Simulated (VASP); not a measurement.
# CaS (Fm-3m) in VASP: further runs

Runs on CaS. Level: PBEsol. Tasks: single point.

Program: VASP 6.6.1. These are calculated values, not measurements. Logs are shortened: lines on timing, memory, paths and dates and some standing lists are left out, and cuts for length are marked.

## Step 1: The cell of the first run

Symmetry: Fm-3m, No. 225, cubic system. Conventional cell: a = 5.584 Å, b = 5.584 Å, c = 5.584 Å, α = 90.00°, β = 90.00°, γ = 90.00°. Within 3.7 Å of Ca (site symmetry m-3m) lie 6 S at 2.79 Å. S (site symmetry m-3m) has 6 Ca at 2.79 Å within 3.7 Å.

## Step 2: Single point, PBEsol (21.76 Å³/atom)

INCAR reads:

```
SYSTEM = CaS
ALGO     = Normal         ! electronic algorithm
EDIFF    = 1E-6           ! SCF threshold, eV
ENCUT    = 500            ! plane-wave cutoff, eV
GGA      = PS             ! functional
GGA_COMPAT= .FALSE.      
ISIF     = 2              ! what is computed and relaxed
ISMEAR   = 0              ! smearing method
LASPH    = .TRUE.         ! aspherical terms in the spheres
LCHARG   = .TRUE.         ! write CHGCAR
LELF     = .TRUE.         ! ELF
LREAL    = .FALSE.        ! projectors in reciprocal space
LVHAR    = .TRUE.       
LWAVE    = .FALSE.        ! write WAVECAR
NBANDS   = 15             ! bands
NELM     = 120            ! most SCF steps
PREC     = Accurate       ! precision mode
SIGMA    = 0.05           ! smearing width, eV
```

KPOINTS reads:

```
k-points
0
G
  10 10 10
  0 0 0
```

POSCAR reads:

```
CaS
1.0
    0.0000000000      2.7918983496      2.7918983496
    2.7918983496      0.0000000000      2.7918983496
    2.7918983496      2.7918983496      0.0000000000
Ca S
1 1
Direct
    0.0000000000      0.0000000000      0.0000000000
    0.5000000000      0.5000000000      0.5000000000
```

Potentials or basis: VASP PAW PBE potentials, release 64 (Ca_sv, S).

Command:

```
cat potpaw_PBE.64/Ca_sv/POTCAR potpaw_PBE.64/S/POTCAR > POTCAR
mpirun -np 1 vasp_std > vasp.out
```

OUTCAR:

```text
SYSTEM = CaS
   EDIFF = 1E-6
   ENCUT = 500
   GGA = PS
   ISIF = 2
   ISMEAR = 0
   LASPH = .TRUE.
   LREAL = .FALSE.
   NELM = 120
   PREC = Accurate

 ion  position               nearest neighbor table
   1  0.000  0.000  0.000-   2 2.79   2 2.79   2 2.79   2 2.79   2 2.79   2 2.79
   2  0.500  0.500  0.500-   1 2.79   1 2.79   1 2.79   1 2.79   1 2.79   1 2.79

  LATTYP: Found a face centered cubic cell.
 ALAT       =     5.5837966992

  Lattice vectors:

 A1 = (   0.0000000000,   2.7918983496,   2.7918983496)
 A2 = (   2.7918983496,   0.0000000000,   2.7918983496)
 A3 = (   2.7918983496,   2.7918983496,   0.0000000000)

Analysis of symmetry for initial positions (statically):
=====================================================================
 Subroutine PRICEL returns:
 Original cell was already a primitive cell.

 Routine SETGRP: Setting up the symmetry group for a
 face centered cubic supercell.

 Subroutine GETGRP returns: Found 48 space group operations
 (whereof 48 operations were pure point group operations)
 out of a pool of 48 trial point group operations.

The static configuration has the point symmetry O_h .

Analysis of symmetry for dynamics (positions and initial velocities):
=====================================================================
 Subroutine PRICEL returns:
 Original cell was already a primitive cell.

 Routine SETGRP: Setting up the symmetry group for a
 face centered cubic supercell.

 Subroutine GETGRP returns: Found 48 space group operations
 (whereof 48 operations were pure point group operations)
 out of a pool of 48 trial point group operations.

The dynamic configuration has the point symmetry O_h .

 Subroutine INISYM returns: Found 48 space group operations
 (whereof 48 operations are pure point group operations),
 and found     1 'primitive' translations

----------------------------------------------------------------------------------------

                                     Primitive cell

  volume of cell :      43.5240

  direct lattice vectors                    reciprocal lattice vectors
     0.000000000  2.791898350  2.791898350    -0.179089615  0.179089615  0.179089615
     2.791898350  0.000000000  2.791898350     0.179089615 -0.179089615  0.179089615
     2.791898350  2.791898350  0.000000000     0.179089615  0.179089615 -0.179089615

  length of vectors
     3.948340511  3.948340511  3.948340511     0.310192312  0.310192312  0.310192312

  position of ions in fractional coordinates (direct lattice)
     0.000000000  0.000000000  0.000000000
     0.500000000  0.500000000  0.500000000

  ion indices of the primitive-cell ions
   primitive index   ion index
                 1           1
                 2           2

----------------------------------------------------------------------------------------

 KPOINTS: k-points

Automatic generation of k-mesh.
 Grid dimensions read from file:
 generate k-points for:   10   10   10

 Generating k-lattice:

  Cartesian coordinates                     Fractional coordinates (reciprocal lattice)
    -0.017908961  0.017908961  0.017908961     0.100000000  0.000000000  0.000000000
     0.017908961 -0.017908961  0.017908961     0.000000000  0.100000000  0.000000000
     0.017908961  0.017908961 -0.017908961     0.000000000  0.000000000  0.100000000

  Length of vectors
     0.031019231  0.031019231  0.031019231

  Shift w.r.t. Gamma in fractional coordinates (k-lattice)
     0.000000000  0.000000000  0.000000000

 Subroutine IBZKPT returns following result:
 ===========================================

 Found     47 irreducible k-points:

 Following reciprocal coordinates:
            Coordinates               Weight
  0.000000  0.000000  0.000000      1.000000
  0.100000  0.000000  0.000000      8.000000
  0.200000  0.000000  0.000000      8.000000
  0.300000  0.000000  0.000000      8.000000
  0.400000  0.000000  0.000000      8.000000
  0.500000  0.000000  0.000000      4.000000
[... 16 lines left out ...]
  0.300000  0.300000  0.000000      6.000000
  0.400000  0.300000  0.000000     24.000000
 [... further k-points ...]
   k-points           NKPTS =     47   k-points in BZ     NKDIM =     47   number of bands    NBANDS=     15
   number of dos      NEDOS =    301   number of ions     NIONS =      2
   total plane-waves  NPLWV =  27000
   dimension x,y,z NGX =    30 NGY =   30 NGZ =   30
   dimension x,y,z NGXF=    60 NGYF=   60 NGZF=   60
   ions per type =               1   1
   NGX,Y,Z   is equivalent  to a cutoff of  12.63, 12.63, 12.63 a.u.
   NGXF,Y,Z  is equivalent  to a cutoff of  25.26, 25.26, 25.26 a.u.
 SYSTEM =  CaS
   PREC   = accura    normal or accurate (medium, high low for compatibility)
   ISTART =      0    job   : 0-new  1-cont  2-samecut
   ICHARG =      2    charge: 1-file 2-atom 10-const
   ISPIN  =      1    spin polarized calculation?
   LNONCOLLINEAR =      F non collinear calculations
   LSORBIT =      F    spin-orbit coupling
   LASPH  =      T    aspherical Exc in radial PAW
   ENCUT  =  500.0 eV  36.75 Ry    6.06 a.u.   7.20  7.20  7.20*2*pi/ulx,y,z
   NELM   =    120;   NELMIN=  2; NELMDL= -5     # of ELM steps
   EDIFF  = 0.1E-05   stopping-criterion for ELM
   LREAL  =      F    real-space projection
   EDIFFG = 0.1E-04   stopping-criterion for IOM
   NSW    =      0    number of steps for IOM
   IBRION =     -1    ionic relax: 0-MD 1-quasi-New 2-CG
   NFREE  =      0    steps in history (QN), initial steepest desc. (CG)
   ISIF   =      2    stress and relaxation
   ISYM   =      2    0-nonsym 1-usesym 2-fastsym
   POTIM  = 0.5000    time-step for ionic-motion
   TEBEG  =    0.0;   TEEND  =   0.0 temperature during run
   PSTRESS=    0.0 pullay stress
   NELECT =      16.0000    total number of electrons
   NUPDOWN=      -1.0000    fix difference up-down
   EMIN   =  10.00;   EMAX   =-10.00  energy-range for DOS
   EFERMI =   0.00;   METHOD = LEGACY
   ISMEAR =     0;   SIGMA  =   0.05  broadening in eV -4-tet -1-fermi 0-gaus
   EFERMI_NEDOS =   21; number of points for ismear=-14 and -15
   IALGO  =     38    algorithm
   IMIX   =      4    mixing-type and parameters
     AMIX     =   0.40;   BMIX     =  1.00
     AMIX_MAG =   1.60;   BMIX_MAG =  1.00
  volume/ion in A,a.u.               =      21.76       146.86
  Fermi-wavevector in a.u.,A,eV,Ry     =   1.172749  2.216175 18.712653  1.375341
  Thomas-Fermi vector in A             =   2.309173
   LORBIT       =      0    0 simple, 1 ext, 2 COOP (PROOUT), +10 PAW based schemes
   GGA     = PS    functional components
   LHFCALC =     F    Hartree Fock is set to
   AEXX    =    0.0000 exact exchange contribution
   IVDW    =     0    specifies the selected vdW correction
   LEPSILON=     F    determine dielectric tensor
   LRPA    =     F    only Hartree local field effects (RPA)
 non-spin polarized calculation
 Gauss-broadening in eV      SIGMA  =   0.05
  energy-cutoff  :      500.00
  volume of cell :       43.52
 maximum number of plane-waves:      1117
 NGX is ok and might be reduce to    30
   NGX = 15   NGY = 15   NGZ = 15

 number of electron      15.9999997 magnetization

 Free energy of the ion-electron system (eV)
  ---------------------------------------------------
  ext. energy  EPLUGINS =         0.00000000
  ---------------------------------------------------
  free energy    TOTEN  =       -10.90792632 eV

  energy without entropy =      -10.90792632  energy(sigma->0) =      -10.90792632

 E-fermi :   3.4477     XC(G=0):  -9.7660

 val. band max:        3.0842573333   @ k =   0.0000   0.0000   0.0000
 cond. band min:       5.1656391609   @ k =   0.5000   0.5000   0.0000
 fundamental gap:      2.0813818275
 Fermi energy:         3.4477405797

 k-point     1 :       0.0000    0.0000    0.0000
  band No.  band energies     occupation
      1     -35.7146      2.00000
      2     -16.7846      2.00000
      3     -16.7846      2.00000
      4     -16.7846      2.00000
      5      -8.4507      2.00000
      6       3.0843      2.00000
      7       3.0843      2.00000
      8       3.0843      2.00000
      9       7.1453      0.00000
     10       7.1453      0.00000
     11       7.1453      0.00000
     12       7.4299      0.00000
     13       7.8284      0.00000
     14       7.8284      0.00000
     15      13.8522      0.00000

 k-point     2 :       0.1000    0.0000    0.0000
  band No.  band energies     occupation
      1     -35.7131      2.00000
      2     -16.8074      2.00000
      3     -16.7862      2.00000
      4     -16.7862      2.00000
      5      -8.3676      2.00000
      6       2.5917      2.00000
      7       2.9091      2.00000
      8       2.9091      2.00000
      9       7.1664      0.00000
     10       7.3111      0.00000
     11       7.3111      0.00000
     12       7.9559      0.00000
     13       8.1268      0.00000
     14       8.1268      0.00000
     15      14.0820      0.00000

 k-point     3 :       0.2000    0.0000    0.0000
  band No.  band energies     occupation
      1     -35.7090      2.00000
      2     -16.8659      2.00000
      3     -16.7905      2.00000
      4     -16.7905      2.00000
      5      -8.1426      2.00000
      6       1.6020      2.00000
      7       2.5231      2.00000
      8       2.5231      2.00000
      9       7.2160      0.00000
     10       7.7417      0.00000
     11       7.7417      0.00000
     12       8.9164      0.00000
     13       8.9164      0.00000
     14       9.0842      0.00000
     15      13.9984      0.00000
[... 343 lines left out ...]
 k-point    23 :       0.3000    0.3000    0.0000
  band No.  band energies     occupation
      1     -35.7006      2.00000
      2     -16.9075      2.00000
      3     -16.8268      2.00000
      4     -16.8268      2.00000
      5      -7.8689      2.00000
      6       0.7011      2.00000
      7       2.3921      2.00000
      8       2.3921      2.00000
      9       5.7009      0.00000
     10       8.4132      0.00000
     11       8.7414      0.00000
     12       9.5465      0.00000
     13       9.5465      0.00000
     14      12.1468      0.00000
     15      12.7320      0.00000

 k-point    24 :       0.4000    0.3000    0.0000
  band No.  band energies     occupation
      1     -35.6974      2.00000
      2     -16.9302      2.00000
      3     -16.8394      2.00000
      4     -16.8335      2.00000
      5      -7.7669      2.00000
      6       0.5834      2.00000
      7       2.0783      2.00000
      8       2.2478      2.00000
      9       5.7626      0.00000
     10       8.7435      0.00000
     11       9.2655      0.00000
     12       9.8335      0.00000
     13       9.8493      0.00000
     14      11.1590      0.00000
     15      12.9152      0.00000

 [... further k-points ...]
[... 5 lines left out ...]
  --------------------------------------------------------------------------------------
  -------------------------------------------------------------------------------------
  Total        0.5243504      0.5243504      0.5243504      0.0000000      0.0000000      0.0000000
  in kB       19.3020490     19.3020490     19.3020490      0.0000000      0.0000000      0.0000000
  external PRESSURE =      19.3020490 kB  Pullay stress =       0.0000000 kB

 VOLUME and BASIS-vectors are now :
 -----------------------------------------------------------------------------
  energy-cutoff  :      500.00
  volume of cell :       43.52
      direct lattice vectors                 reciprocal lattice vectors
     0.000000000  2.791898350  2.791898350    -0.179089615  0.179089615  0.179089615
     2.791898350  0.000000000  2.791898350     0.179089615 -0.179089615  0.179089615
     2.791898350  2.791898350  0.000000000     0.179089615  0.179089615 -0.179089615

 POSITION                                       TOTAL-FORCE (eV/Angst)
 -----------------------------------------------------------------------------------
      0.00000      0.00000      0.00000         0.000000      0.000000      0.000000
      2.79190      2.79190      2.79190         0.000000     -0.000000     -0.000000
 -----------------------------------------------------------------------------------
    total drift:                               -0.000000      0.000000      0.000000

  FREE ENERGIE OF THE ION-ELECTRON SYSTEM (eV)
  ---------------------------------------------------
  free  energy   TOTEN  =       -10.9079263152 eV

  energy  without entropy=      -10.9079263152  energy(sigma->0) =      -10.90792632
```

It took 42 s on 1 thread of Intel Xeon Platinum 8375C at 2.90GHz (Ice Lake), shared host; peak memory 0.18 GiB.

What came out:

- Free energy: -10.9079 eV
- Pressure: 1.9 GPa
- Band gap on the k mesh: 2.08 eV (least direct gap 2.94 eV)

Levels at points of the mesh, in eV from the valence-band top:
```csv
k point,band 4,band 5,band 6,band 7,band 8,band 9,band 10,band 11,band 12,band 13
"(0.00, 0.00, 0.00)",-19.87,-11.54,0.00,0.00,0.00,4.06,4.06,4.06,4.35,4.74
"(0.50, 0.00, 0.00)",-19.89,-10.56,-3.38,-1.31,-1.31,5.17,6.21,6.34,6.34,8.55
"(0.50, 0.50, 0.00)",-19.93,-10.83,-2.44,-0.86,-0.86,2.08,5.68,6.18,7.01,7.01
```

Caveat: the PAW data sets were made with another functional, which shifts forces and pressure a little.

## Step 3: Single point, PBEsol (22.96 Å³/atom)

This run uses another cell than the first one, of 22.96 Å³/atom.

INCAR reads:

```
SYSTEM = CaS
PREC = Accurate
ENCUT = 500
EDIFF = 1E-6
ISMEAR = 0
SIGMA = 0.05
LREAL = .FALSE.
LASPH = .TRUE.
NELM = 120
ALGO = Normal
ISIF = 2
LWAVE = .FALSE.
LCHARG = .FALSE.
GGA = PS
NBANDS = 15
GGA_COMPAT = .FALSE.
```

KPOINTS reads:

```
regular mesh
0
G
  10 10 10
  0 0 0
```

POSCAR reads:

```
CaS
1.0
    0.0000000000      2.8420110731      2.8420110731
    2.8420110731      0.0000000000      2.8420110731
    2.8420110731      2.8420110731      0.0000000000
Ca S
1 1
Direct
    0.0000000000      0.0000000000      0.0000000000
    0.5000000000      0.5000000000      0.5000000000
```

Potentials or basis: VASP PAW PBE potentials, release 64 (Ca_sv, S).

Command:

```
cat potpaw_PBE.64/Ca_sv/POTCAR potpaw_PBE.64/S/POTCAR > POTCAR
mpirun -np 1 vasp_std > vasp.out
```

OUTCAR:

```text
SYSTEM = CaS
   PREC = Accurate
   ENCUT = 500
   EDIFF = 1E-6
   ISMEAR = 0
   LREAL = .FALSE.
   LASPH = .TRUE.
   NELM = 120
   ISIF = 2
   GGA = PS

 ion  position               nearest neighbor table
   1  0.000  0.000  0.000-   2 2.84   2 2.84   2 2.84   2 2.84   2 2.84   2 2.84
   2  0.500  0.500  0.500-   1 2.84   1 2.84   1 2.84   1 2.84   1 2.84   1 2.84

  LATTYP: Found a face centered cubic cell.
 ALAT       =     5.6840221462

  Lattice vectors:

 A1 = (   0.0000000000,   2.8420110731,   2.8420110731)
 A2 = (   2.8420110731,   0.0000000000,   2.8420110731)
 A3 = (   2.8420110731,   2.8420110731,   0.0000000000)

Analysis of symmetry for initial positions (statically):
=====================================================================
 Subroutine PRICEL returns:
 Original cell was already a primitive cell.

 Routine SETGRP: Setting up the symmetry group for a
 face centered cubic supercell.

 Subroutine GETGRP returns: Found 48 space group operations
 (whereof 48 operations were pure point group operations)
 out of a pool of 48 trial point group operations.

The static configuration has the point symmetry O_h .

Analysis of symmetry for dynamics (positions and initial velocities):
[... 166 lines left out ...]

 k-point     1 :       0.0000    0.0000    0.0000
  band No.  band energies     occupation
      1     -36.2851      2.00000
      2     -17.3476      2.00000
      3     -17.3476      2.00000
      4     -17.3476      2.00000
      5      -8.6595      2.00000
      6       2.6897      2.00000
      7       2.6897      2.00000
      8       2.6897      2.00000
      9       6.6944      0.00000
     10       6.7756      0.00000
     11       6.7756      0.00000
     12       6.7756      0.00000
     13       7.4092      0.00000
     14       7.4092      0.00000
[... 401 lines left out ...]
      2     -17.4626      2.00000
      3     -17.3915      2.00000
      4     -17.3868      2.00000
      5      -8.0464      2.00000
      6       0.3229      2.00000
      7       1.7440      2.00000
      8       1.9011      2.00000
      9       5.4681      0.00000
     10       8.2583      0.00000
     11       8.5858      0.00000
     12       9.2439      0.00000
     13       9.2609      0.00000
     14      10.4837      0.00000
     15      12.1571      0.00000

 [... further k-points ...]
[... 5 lines left out ...]
  --------------------------------------------------------------------------------------
  -------------------------------------------------------------------------------------
  Total       -0.4019637     -0.4019637     -0.4019637      0.0000000      0.0000000     -0.0000000
  in kB      -14.0278171    -14.0278171    -14.0278171      0.0000000      0.0000000     -0.0000000
  external PRESSURE =     -14.0278171 kB  Pullay stress =       0.0000000 kB

 VOLUME and BASIS-vectors are now :
 -----------------------------------------------------------------------------
  energy-cutoff  :      500.00
  volume of cell :       45.91
      direct lattice vectors                 reciprocal lattice vectors
     0.000000000  2.842011073  2.842011073    -0.175931756  0.175931756  0.175931756
     2.842011073  0.000000000  2.842011073     0.175931756 -0.175931756  0.175931756
     2.842011073  2.842011073  0.000000000     0.175931756  0.175931756 -0.175931756

 POSITION                                       TOTAL-FORCE (eV/Angst)
 -----------------------------------------------------------------------------------
      0.00000      0.00000      0.00000         0.000000     -0.000000     -0.000000
      2.84201      2.84201      2.84201        -0.000000      0.000000      0.000000
 -----------------------------------------------------------------------------------
    total drift:                               -0.000000      0.000000      0.000000

  FREE ENERGIE OF THE ION-ELECTRON SYSTEM (eV)
  ---------------------------------------------------
  free  energy   TOTEN  =       -10.9118005347 eV

  energy  without entropy=      -10.9118005347  energy(sigma->0) =      -10.91180053
```

Run time: 43 s. Hardware: 1 thread of Intel Xeon Platinum 8375C at 2.90GHz (Ice Lake), shared host; peak memory 0.18 GiB.

What came out:

```yaml
Free_energy: -10.9118 eV
Pressure: -1.4 GPa
Band_gap_on_the_k_mesh: 2.22 eV (least direct gap 3.05 eV)
```

Levels at points of the mesh, in eV from the valence-band top:
| k point | band 6 | band 7 | band 8 | band 9 | band 10 | band 11 |
| --- | --- | --- | --- | --- | --- | --- |
| (0.00, 0.00, 0.00) | 0.00 | 0.00 | 0.00 | 4.00 | 4.09 | 4.09 |
| (0.50, 0.00, 0.00) | -3.18 | -1.19 | -1.19 | 5.07 | 6.04 | 6.18 |
| (0.50, 0.50, 0.00) | -2.34 | -0.83 | -0.83 | 2.22 | 5.59 | 5.92 |

Caveat: the PAW data sets were made with another functional, which shifts forces and pressure a little.
